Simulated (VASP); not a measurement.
A run of VASP 6.6.1 is set up as follows.

The input INCAR:

```
  ALGO = Normal
  EDIFF = 1E-6
  ENCUT = 520
  GGA = PE
  ISIF = 2
  ISMEAR = 0
  LASPH = T
  LCHARG = T
  LELF = T
  LREAL = F
  LVHAR = T
  LWAVE = F
  NBANDS = 29
  NELM = 80
  PREC = Accurate
  SIGMA = 0.1
```

The input KPOINTS:

```
k-points
0
Gamma
  6 6 6
```

The input POSCAR:

```
Rb4O
1.0
   -4.4457766130      4.4457766130      4.4457766130
    4.4457766130     -4.4457766130      4.4457766130
    4.4457766130      4.4457766130     -4.4457766130
Rb O
4 1
Direct
    0.0000000000      0.6679876554      0.0000000000
    0.3320123446      0.3320123446      0.3320123446
    0.0000000000      0.0000000000      0.6679876554
    0.6679876554      0.0000000000      0.0000000000
    0.0000000000      0.0000000000      0.0000000000
```

Potentials or basis: VASP PAW PBE potentials, release 64 (Rb_sv, O).

The run is started by

```bash
$ cat potpaw_PBE.64/Rb_sv/POTCAR potpaw_PBE.64/O/POTCAR > POTCAR
$ mpirun -np 1 vasp_std > vasp.out
```

(1) What does it give for the band gap on the k mesh?

(2) Estimate the pressure.

Results:

(1) zero (bands 21 and 22 overlap by 0.73 eV).

(2) 0.0 GPa.

Run time: the PBE single point behind this (5 atoms in its input) took 3.8 min (wall time) on one MPI rank of Intel Xeon Platinum 8488C (Sapphire Rapids). The host was shared, so the time is rough.
